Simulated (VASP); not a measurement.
# Al16HC in VASP: notebook, part 3 of 3

VASP 6.6.1. The steps go on from the part before.

**6. Single point, PBE+D3(BJ)**

INCAR reads:

```
SYSTEM = Al16HC
  PREC = Accurate
  ENCUT = 520
  EDIFF = 1E-6
  ISMEAR = -1
  SIGMA = 0.15
  LREAL = Auto
  LASPH = .True.
  NELM = 100
  ALGO = Normal
  ISIF = 2
  LWAVE = .False.
  LCHARG = .False.
  GGA = PE
  IVDW = 12
  NBANDS = 42
```

KPOINTS reads:

```
Automatic mesh
0
Gamma
  4 4 1
  0 0 0
```

POSCAR reads:

```
Al16HC
1.0
    5.7275650000      0.0000000000      0.0000000000
    0.0000000000      5.7275650000      0.0000000000
    0.0000000000      0.0000000000     18.0750000000
Al C H
16 1 1
Direct
    0.2499999564      0.2499999564      0.0553250346
    0.7500000436      0.2499999564      0.0553250346
    0.2499999564      0.7500000436      0.0553250346
    0.7500000436      0.7500000436      0.0553250346
   -0.0035634689      0.0102355888      0.1670650622
    0.4987578491      0.0083815723      0.1671847856
   -0.0037265400      0.5047406708      0.1669644260
    0.4959922759      0.5042985981      0.1666865837
    0.2353530689      0.2605024998      0.2744918949
    0.7405714296      0.2653354436      0.2751844537
    0.2462652104      0.7606228825      0.2709610512
    0.7458749050      0.7628344681      0.2735998893
   -0.0000787420      0.0293444073      0.3918975934
    0.4778686929      0.0227073809      0.3896481328
    0.0030342737      0.5241929162      0.3946920055
    0.4852610141      0.5149631650      0.3875450622
    0.7445502583      0.7749469452      0.3895712863
    0.9561780617      0.3149546099      0.4607410235
```

Potentials or basis: VASP PAW PBE potentials, release 64 (Al, C, H).

On the command line:

```bash
$ cat potpaw_PBE.64/Al/POTCAR potpaw_PBE.64/C/POTCAR potpaw_PBE.64/H/POTCAR > POTCAR
$ mpirun -np 1 vasp_std > vasp.out
```

OUTCAR:

```text
SYSTEM = Al16HC
   PREC = Accurate
   ENCUT = 520
   EDIFF = 1E-6
   ISMEAR = -1
   LREAL = Auto
   LASPH = .True.
   NELM = 100
   ISIF = 2
   GGA = PE
   IVDW = 12
 IVDW          = 12

 ion  position               nearest neighbor table
   1  0.250  0.250  0.055-   6 2.83   5 2.84   8 2.86   3 2.86   2 2.86   3 2.86   2 2.86   7 2.88

   2  0.750  0.250  0.055-   5 2.82   6 2.84   7 2.86   4 2.86   1 2.86   4 2.86   1 2.86   8 2.88

   3  0.250  0.750  0.055-   8 2.83   7 2.86   1 2.86   4 2.86   4 2.86   1 2.86   6 2.88   5 2.90

   4  0.750  0.750  0.055-   7 2.83   8 2.85   2 2.86   3 2.86   2 2.86   3 2.86   5 2.88   6 2.89

   5  0.996  0.010  0.167-  11 2.76   9 2.77  12 2.79   2 2.82   7 2.83   1 2.84  10 2.85   6 2.85
                             6 2.88   4 2.88   7 2.90   3 2.90
   6  0.499  0.008  0.167-  11 2.76  12 2.77  10 2.81   1 2.83   8 2.84   2 2.84   9 2.85   5 2.85
                             5 2.88   3 2.88   8 2.89   4 2.89
   7  0.996  0.505  0.167-   9 2.76  11 2.78  10 2.80  12 2.82   5 2.83   4 2.83   3 2.86   2 2.86
                             8 2.86   8 2.87   1 2.88   5 2.90
   8  0.496  0.504  0.167-  10 2.77  11 2.78   9 2.82  12 2.82   3 2.83   6 2.84   4 2.85   1 2.86
                             7 2.86   7 2.87   2 2.88   6 2.89
   9  0.235  0.261  0.274-   7 2.76   5 2.77   8 2.82  10 2.83  13 2.84  14 2.85   6 2.85  11 2.86
                            11 2.87  16 2.89  10 2.89  15 2.96
  10  0.741  0.265  0.275-   8 2.77   7 2.80   6 2.81   9 2.83   5 2.85  12 2.85  12 2.88  16 2.88
                             9 2.89  14 2.91  13 2.91  15 3.02
  11  0.246  0.761  0.271-   5 2.76   6 2.76   7 2.78   8 2.78  12 2.86   9 2.86   9 2.87  12 2.87
                            16 2.88  14 2.94  15 2.96  13 3.02
  12  0.746  0.763  0.274-  17 2.10   6 2.77   5 2.79   7 2.82   8 2.82  10 2.85  11 2.86  11 2.87
                            10 2.88  16 2.91  15 2.97  14 3.00  13 3.00
  13  1.000  0.029  0.392-  17 2.06  18 2.07  14 2.74  15 2.83   9 2.84  15 2.89  10 2.91  14 2.99
                            12 3.00  11 3.02
  14  0.478  0.023  0.390-  17 2.08  13 2.74  16 2.82   9 2.85  16 2.91  10 2.91  11 2.94  13 2.99
                            12 3.00
  15  0.003  0.524  0.395-  18 1.71  17 2.06  16 2.77  13 2.83  13 2.89   9 2.96  11 2.96  16 2.97
                            12 2.97  10 3.02
  16  0.485  0.515  0.388-  17 2.10  15 2.77  14 2.82  11 2.88  10 2.88   9 2.89  14 2.91  12 2.91
                            15 2.97
  17  0.745  0.775  0.390-  15 2.06  13 2.06  14 2.08  12 2.10  16 2.10
  18  0.956  0.315  0.461-  15 1.71  13 2.07

  LATTYP: Found a simple tetragonal cell.
 ALAT       =     5.7275650000
 C/A-ratio  =     3.1557913354

  Lattice vectors:

 A1 = (   5.7275650000,   0.0000000000,   0.0000000000)
 A2 = (   0.0000000000,   5.7275650000,   0.0000000000)
 A3 = (   0.0000000000,   0.0000000000,  18.0750000000)

Analysis of symmetry for initial positions (statically):
=====================================================================
 Subroutine PRICEL returns:
 Original cell was already a primitive cell.

 Routine SETGRP: Setting up the symmetry group for a
 simple tetragonal supercell.

 Subroutine GETGRP returns: Found  1 space group operations
 (whereof  1 operations were pure point group operations)
 out of a pool of 16 trial point group operations.

The static configuration has the point symmetry C_1 .

Analysis of symmetry for dynamics (positions and initial velocities):
=====================================================================
 Subroutine PRICEL returns:
 Original cell was already a primitive cell.

 Routine SETGRP: Setting up the symmetry group for a
 simple tetragonal supercell.

 Subroutine GETGRP returns: Found  1 space group operations
 (whereof  1 operations were pure point group operations)
 out of a pool of 16 trial point group operations.

The dynamic configuration has the point symmetry C_1 .
[... 104 lines left out ...]
   NGX,Y,Z   is equivalent  to a cutoff of  13.93, 13.93, 12.88 a.u.
   NGXF,Y,Z  is equivalent  to a cutoff of  27.86, 27.86, 25.75 a.u.
 SYSTEM =  Al16HC
   PREC   = accura    normal or accurate (medium, high low for compatibility)
   ISTART =      0    job   : 0-new  1-cont  2-samecut
   ICHARG =      2    charge: 1-file 2-atom 10-const
   ISPIN  =      1    spin polarized calculation?
   LNONCOLLINEAR =      F non collinear calculations
   LSORBIT =      F    spin-orbit coupling
   LASPH  =      T    aspherical Exc in radial PAW
   ENCUT  =  520.0 eV  38.22 Ry    6.18 a.u.  10.65 10.65 33.61*2*pi/ulx,y,z
   NELM   =    100;   NELMIN=  2; NELMDL= -5     # of ELM steps
   EDIFF  = 0.1E-05   stopping-criterion for ELM
   LREAL  =      T    real-space projection
   EDIFFG = 0.1E-04   stopping-criterion for IOM
   NSW    =      0    number of steps for IOM
   IBRION =     -1    ionic relax: 0-MD 1-quasi-New 2-CG
   NFREE  =      0    steps in history (QN), initial steepest desc. (CG)
   ISIF   =      2    stress and relaxation
   ISYM   =      2    0-nonsym 1-usesym 2-fastsym
   POTIM  = 0.5000    time-step for ionic-motion
   TEBEG  =    0.0;   TEEND  =   0.0 temperature during run
   PSTRESS=    0.0 pullay stress
   NELECT =      53.0000    total number of electrons
   NUPDOWN=      -1.0000    fix difference up-down
   EMIN   =  10.00;   EMAX   =-10.00  energy-range for DOS
   EFERMI =   0.00;   METHOD = LEGACY
   ISMEAR =    -1;   SIGMA  =   0.15  broadening in eV -4-tet -1-fermi 0-gaus
   EFERMI_NEDOS =   21; number of points for ismear=-14 and -15
   IALGO  =     38    algorithm
   IMIX   =      4    mixing-type and parameters
     AMIX     =   0.40;   BMIX     =  1.00
     AMIX_MAG =   1.60;   BMIX_MAG =  1.00
  volume/ion in A,a.u.               =      32.94       222.30
  Fermi-wavevector in a.u.,A,eV,Ry     =   0.731971  1.383225  7.289755  0.535782
  Thomas-Fermi vector in A             =   1.824319
   LORBIT       =      0    0 simple, 1 ext, 2 COOP (PROOUT), +10 PAW based schemes
   GGA     = PE    functional components
   LHFCALC =     F    Hartree Fock is set to
   AEXX    =    0.0000 exact exchange contribution
   IVDW    =    12    specifies the selected vdW correction
   LEPSILON=     F    determine dielectric tensor
   LRPA    =     F    only Hartree local field effects (RPA)
 non-spin polarized calculation
  energy-cutoff  :      520.00
  volume of cell :      592.95
 maximum number of plane-waves:     15993
 NGX is ok and might be reduce to    48

 number of electron      53.0000000 magnetization

 Free energy of the ion-electron system (eV)
  ---------------------------------------------------
  ext. energy  EPLUGINS =         0.00000000
  ---------------------------------------------------
  free energy    TOTEN  =       -67.84663547 eV

  energy without entropy =      -67.30799108  energy(sigma->0) =      -67.57731327

 E-fermi :   1.4578     XC(G=0):  -5.7268

 val. band max:        1.4564510440   @ k =   0.2500   0.0000   0.0000
 cond. band min:       1.4645181886   @ k =  -0.2500   0.2500   0.0000
 fundamental gap:      0.0080671446
 Fermi energy:         1.4578425550

 k-point     1 :       0.0000    0.0000    0.0000
  band No.  band energies     occupation
      1     -10.9793      2.00000
      2      -8.9469      2.00000
      3      -7.0790      2.00000
      4      -5.8572      2.00000
      5      -5.2611      2.00000
      6      -5.2077      2.00000
[... 399 lines left out ...]
     37       3.7392      0.00000
     38       3.9367      0.00000
 [bands above 38 left out]

------------------------ aborting loop because EDIFF is reached ----------------------------------------

 Edisp (eV)   -4.11904

 E8    (eV) :    -1.8847

  FORCE on cell =-STRESS in cart. coord.  units (eV):
  Direction    XX          YY          ZZ          XY          YZ          ZX
  --------------------------------------------------------------------------------------
  -------------------------------------------------------------------------------------
  Total      -9.68975   -10.91131    -1.39288    -0.09794    -0.94608     0.09375
  in kB     -26.18213   -29.48284    -3.76362    -0.26464    -2.55635     0.25332
  external pressure =      -19.81 kB  Pullay stress =        0.00 kB

 VOLUME and BASIS-vectors are now :
 -----------------------------------------------------------------------------
  energy-cutoff  :      520.00
  volume of cell :      592.95
      direct lattice vectors                 reciprocal lattice vectors
     5.727565000  0.000000000  0.000000000     0.174594265  0.000000000  0.000000000
     0.000000000  5.727565000  0.000000000     0.000000000  0.174594265  0.000000000
     0.000000000  0.000000000 18.075000000     0.000000000  0.000000000  0.055325035

 POSITION                                       TOTAL-FORCE (eV/Angst)
 -----------------------------------------------------------------------------------
      1.43189      1.43189      1.00000        -0.062761      0.019584     -0.109761
      4.29567      1.43189      1.00000         0.078238     -0.020864      0.022614
      1.43189      4.29567      1.00000        -0.023715      0.025616      0.087306
      4.29567      4.29567      1.00000         0.001835      0.031070      0.092234
      5.70716      0.05863      3.01970        -0.002973      0.002709      0.010725
      2.85667      0.04801      3.02186         0.004547      0.006076      0.010208
[... 10 lines left out ...]
      4.26446      4.43856      7.04150         0.039433      0.038125      0.059461
      5.47657      1.80392      8.32789        -0.000533     -0.347219     -0.290887
 -----------------------------------------------------------------------------------
    total drift:                                0.009770     -0.005215     -0.017249

  FREE ENERGIE OF THE ION-ELECTRON SYSTEM (eV)
  ---------------------------------------------------
  free  energy   TOTEN  =       -71.9656735341 eV

  energy  without entropy=      -71.4270291430  energy(sigma->0) =      -71.69635134
```

Run time: 6.7 min. Hardware: 1 thread of AMD EPYC 9R45 (Zen 5), shared host; peak memory 0.67 GiB.

Results:

```yaml
Free_energy: -71.9657 eV
Largest_force: 0.453 eV/Å
Band_gap_on_the_k_mesh: zero (an odd number of electrons rules out a gap without spin polarisation)
Dispersion_energy_per_atom: -0.229 eV
```

Forces in eV/Å, atoms in the order of the input:
```
Al  -0.063  0.020 -0.110
Al   0.078 -0.021  0.023
Al  -0.024  0.026  0.087
Al   0.002  0.031  0.092
Al  -0.003  0.003  0.011
Al   0.005  0.006  0.010
Al  -0.001  0.003  0.002
Al   0.004  0.005  0.014
Al  -0.036  0.003  0.012
Al  -0.017  0.018  0.015
Al   0.006  0.011  0.004
Al   0.013  0.015  0.034
Al  -0.034  0.123  0.113
Al  -0.018 -0.016 -0.018
Al   0.045  0.057 -0.066
Al   0.005  0.025  0.009
C    0.039  0.038  0.059
H   -0.001 -0.347 -0.291
```

Caveat: there is no dipole correction, which matters where the two faces differ.

**7. Overview**

| cell | gap on the mesh (eV) | largest force (eV/Å) |
| --- | --- | --- |
| as given, atomic positions A | none | 0.10 |
| as given, atomic positions B | none | 0.89 |
| as given, atomic positions C | none | 0.27 |
| as given, atomic positions D | none | 0.16 |
| as given, atomic positions E | none | 0.45 |

Alike in all rows: task single point; level PBE+D3(BJ); potentials or basis VASP PAW PBE potentials, release 64 (Al, C, H); no spin polarisation; k mesh 4 × 4 × 1; cutoff (eV) 520; smearing fermi-dirac 0.15 eV.

Caveats: there is no dipole correction, which matters where the two faces differ.

Absolute energies hang on the potentials; compare differences alone.

The gap in the log of VASP goes by the Fermi energy; the results here count the filled bands.